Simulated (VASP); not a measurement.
# ZnS (F-43m) in VASP: single point with PBE

Aim: the single point of ZnS with PBE.

Everything below comes from runs of VASP 6.6.1. Logs are shortened: lines on timing, memory, paths and dates and some standing lists are left out, and cuts for length are marked.

## (1) The cell of the first run

Symmetry: F-43m, No. 216, cubic system. Conventional cell: a = 5.444 Å, b = 5.444 Å, c = 5.444 Å, α = 90.00°, β = 90.00°, γ = 90.00°. Within 3.1 Å of Zn (site symmetry -43m) lie 4 S at 2.36 Å. S (site symmetry -43m) has 4 Zn at 2.36 Å within 3.1 Å.

## (2) Single point, PBE, non-collinear spin, zero start, spin-orbit coupling

INCAR reads:

```
  PREC = Accurate
  ENCUT = 500
  EDIFF = 1E-6
  ISMEAR = 0
  SIGMA = 0.02
  LREAL = False
  LASPH = True
  NELM = 200
  ALGO = Normal
  ISIF = 2
  LWAVE = False
  LCHARG = False
  MAGMOM = 0 0 0 0 0 0
  LORBIT = 11
  LSORBIT = True
  GGA_COMPAT = False
  LORBMOM = True
  GGA = PE
  NBANDS = 30
```

KPOINTS reads:

```
regular mesh
0
Gamma
  8 8 8
```

POSCAR reads:

```
ZnS
1.0
    0.0000000000      2.7217879845      2.7217879845
    2.7217879845      0.0000000000      2.7217879845
    2.7217879845      2.7217879845      0.0000000000
Zn S
1 1
Direct
    0.0000000000      0.0000000000      0.0000000000
    0.7500000000      0.7500000000      0.7500000000
```

Potentials or basis: VASP PAW PBE potentials, release 64 (Zn, S).

On the command line:

```
$ cat potpaw_PBE.64/Zn/POTCAR potpaw_PBE.64/S/POTCAR > POTCAR
$ mpirun -np 1 vasp_ncl > vasp.out
```

OUTCAR:

```text
PREC = Accurate
   ENCUT = 500
   EDIFF = 1E-6
   ISMEAR = 0
   LREAL = False
   LASPH = True
   NELM = 200
   ISIF = 2
   LORBIT = 11
   LSORBIT = True
   GGA = PE

 ion  position               nearest neighbor table
   1  0.000  0.000  0.000-   2 2.36   2 2.36   2 2.36   2 2.36
   2  0.750  0.750  0.750-   1 2.36   1 2.36   1 2.36   1 2.36

  LATTYP: Found a face centered cubic cell.
 ALAT       =     5.4435759690

  Lattice vectors:

 A1 = (   0.0000000000,   2.7217879845,   2.7217879845)
 A2 = (   2.7217879845,   0.0000000000,   2.7217879845)
 A3 = (   2.7217879845,   2.7217879845,   0.0000000000)

Analysis of symmetry for initial positions (statically):
=====================================================================
 Subroutine PRICEL returns:
 Original cell was already a primitive cell.

 Routine SETGRP: Setting up the symmetry group for a
 face centered cubic supercell.

 Subroutine GETGRP returns: Found 24 space group operations
 (whereof 24 operations were pure point group operations)
 out of a pool of 48 trial point group operations.

The static configuration has the point symmetry T_d .

Analysis of symmetry for dynamics (positions and initial velocities):
=====================================================================
 Subroutine PRICEL returns:
 Original cell was already a primitive cell.

 Routine SETGRP: Setting up the symmetry group for a
 face centered cubic supercell.

 Subroutine GETGRP returns: Found 24 space group operations
 (whereof 24 operations were pure point group operations)
 out of a pool of 48 trial point group operations.

The dynamic configuration has the point symmetry T_d .

Analysis of structural, dynamic, and magnetic symmetry:
=====================================================================
 Subroutine PRICEL returns:
 Original cell was already a primitive cell.

 Routine SETGRP: Setting up the symmetry group for a
 face centered cubic supercell.

 Subroutine GETGRP returns: Found 24 space group operations
 (whereof 24 operations were pure point group operations)
 out of a pool of 48 trial point group operations.

The overall configuration has the point symmetry T_d .

 Subroutine INISYM returns: Found 24 space group operations
 (whereof 24 operations are pure point group operations),
 and found     1 'primitive' translations
[... 970 lines left out ...]
      0.00000      0.00000      0.00000         0.000000      0.000000      0.000000
      4.08268      4.08268      4.08268        -0.000000     -0.000000     -0.000000
 -----------------------------------------------------------------------------------
    total drift:                               -0.000000     -0.000000     -0.000000

  FREE ENERGIE OF THE ION-ELECTRON SYSTEM (eV)
  ---------------------------------------------------
  free  energy   TOTEN  =        -6.8571340819 eV

  energy  without entropy=       -6.8571340819  energy(sigma->0) =       -6.85713408

 orbital moment (x)

 # of ion     p       d       tot
 ----------------------------------------
  1        -0.000   0.000   0.000
  2        -0.000   0.000  -0.000
 ----------------------------------------
           -0.000   0.000   0.000

 orbital moment (y)

 # of ion     p       d       tot
 ----------------------------------------
  1         0.000   0.000   0.000
  2         0.000   0.000   0.000
 ----------------------------------------
            0.000   0.000   0.000

 orbital moment (z)

 # of ion     p       d       tot
 ----------------------------------------
  1         0.000   0.000   0.000
  2         0.000   0.000   0.000
 ----------------------------------------
            0.000   0.000   0.000

 Spin-Orbit-Coupling matrix elements

 Ion:    1  E_soc:     -0.0082510
 l=   1
     0.0000000    -0.0003967    -0.0003967
    -0.0003967     0.0000000    -0.0003967
    -0.0003967    -0.0003967     0.0000000
 l=   2
     0.0000000    -0.0001995     0.0000000    -0.0001995    -0.0007790
    -0.0001995     0.0000000    -0.0005843    -0.0001995    -0.0001948
     0.0000000    -0.0005843     0.0000000    -0.0005843     0.0000000
    -0.0001995    -0.0001995    -0.0005843     0.0000000    -0.0001948
    -0.0007790    -0.0001948     0.0000000    -0.0001948     0.0000000
 l=   3
     0.0000000     0.0000000     0.0000000     0.0000000     0.0000000     0.0000000     0.0000000
     0.0000000     0.0000000     0.0000000     0.0000000     0.0000000     0.0000000     0.0000000
     0.0000000     0.0000000     0.0000000     0.0000000     0.0000000     0.0000000     0.0000000
     0.0000000     0.0000000     0.0000000     0.0000000     0.0000000     0.0000000     0.0000000
     0.0000000     0.0000000     0.0000000     0.0000000     0.0000000     0.0000000     0.0000000
     0.0000000     0.0000000     0.0000000     0.0000000     0.0000000     0.0000000     0.0000000
     0.0000000     0.0000000     0.0000000     0.0000000     0.0000000     0.0000000     0.0000000

 Ion:    2  E_soc:     -0.0017890
 l=   1
     0.0000000    -0.0002982    -0.0002982
    -0.0002982     0.0000000    -0.0002982
    -0.0002982    -0.0002982     0.0000000
 l=   2
     0.0000000     0.0000000     0.0000000     0.0000000     0.0000000
     0.0000000     0.0000000     0.0000000     0.0000000     0.0000000
     0.0000000     0.0000000     0.0000000     0.0000000     0.0000000
     0.0000000     0.0000000     0.0000000     0.0000000     0.0000000
     0.0000000     0.0000000     0.0000000     0.0000000     0.0000000
 l=   3
     0.0000000     0.0000000     0.0000000     0.0000000     0.0000000     0.0000000     0.0000000
     0.0000000     0.0000000     0.0000000     0.0000000     0.0000000     0.0000000     0.0000000
     0.0000000     0.0000000     0.0000000     0.0000000     0.0000000     0.0000000     0.0000000
     0.0000000     0.0000000     0.0000000     0.0000000     0.0000000     0.0000000     0.0000000
     0.0000000     0.0000000     0.0000000     0.0000000     0.0000000     0.0000000     0.0000000
     0.0000000     0.0000000     0.0000000     0.0000000     0.0000000     0.0000000     0.0000000
     0.0000000     0.0000000     0.0000000     0.0000000     0.0000000     0.0000000     0.0000000

 total charge

# of ion       s       p       d       tot
------------------------------------------
    1        0.514   0.458   9.797  10.769
    2        1.316   2.426   0.000   3.742
--------------------------------------------------
tot          1.829   2.884   9.797  14.511

 magnetization (x)

# of ion       s       p       d       tot
------------------------------------------
    1        0.000   0.000   0.000   0.000
    2        0.000   0.000   0.000   0.000
--------------------------------------------------
tot          0.000   0.000   0.000   0.000

 magnetization (y)

# of ion       s       p       d       tot
------------------------------------------
    1        0.000   0.000   0.000   0.000
    2        0.000  -0.000   0.000  -0.000
--------------------------------------------------
tot          0.000  -0.000   0.000  -0.000

 magnetization (z)

# of ion       s       p       d       tot
------------------------------------------
    1       -0.000   0.000   0.000   0.000
    2        0.000  -0.000   0.000   0.000
--------------------------------------------------
tot          0.000   0.000   0.000   0.000
```

OSZICAR:

```text
N       E                     dE             d eps       ncg     rms          rms(c)
DAV:   1     0.127361154186E+03    0.12736E+03   -0.81373E+03  2580   0.140E+03
DAV:   2     0.668144564614E+01   -0.12068E+03   -0.11308E+03  2600   0.326E+02
DAV:   3    -0.692104278820E+01   -0.13602E+02   -0.13402E+02  3008   0.104E+02
DAV:   4    -0.727967889991E+01   -0.35864E+00   -0.35791E+00  3004   0.173E+01
DAV:   5    -0.728429606093E+01   -0.46172E-02   -0.46166E-02  3026   0.192E+00    0.663E+00
DAV:   6    -0.686647702623E+01    0.41782E+00   -0.62823E-01  3958   0.319E+01    0.511E+00
DAV:   7    -0.685751832126E+01    0.89587E-02   -0.41622E-01  2940   0.515E+00    0.263E+00
DAV:   8    -0.685663200517E+01    0.88632E-03   -0.82542E-03  2882   0.987E-01    0.910E-01
DAV:   9    -0.685696203360E+01   -0.33003E-03   -0.18311E-03  3526   0.709E-01    0.222E-01
DAV:  10    -0.685701781078E+01   -0.55777E-04   -0.18874E-04  2930   0.146E-01    0.106E-01
DAV:  11    -0.685711798054E+01   -0.10017E-03   -0.69102E-05  2838   0.558E-02    0.613E-02
DAV:  12    -0.685713296436E+01   -0.14984E-04   -0.18924E-05  2932   0.470E-02    0.631E-03
DAV:  13    -0.685713406475E+01   -0.11004E-05   -0.29288E-06  2932   0.295E-02    0.429E-03
DAV:  14    -0.685713408188E+01   -0.17133E-07   -0.52554E-07  2082   0.139E-02
   1 F= -.68571341E+01 E0= -.68571341E+01  d E =-.119285E-24  mag=    -0.0000    -0.0000     0.0000
```

Wall time 1.9 min (1 thread of Intel Xeon 8481C, shared host); peak memory 0.28 GiB.

Results:

* Free energy: -6.8571 eV
* Pressure: 0.1 GPa
* Net moment: 0.00 μB per cell
* Valence electrons inside the program's atomic spheres: Zn 10.77; S 3.74

Moments on the atoms (μB; x, y, z):
```
Zn  0.00 0.00 0.00
S   0.00 0.00 0.00
```
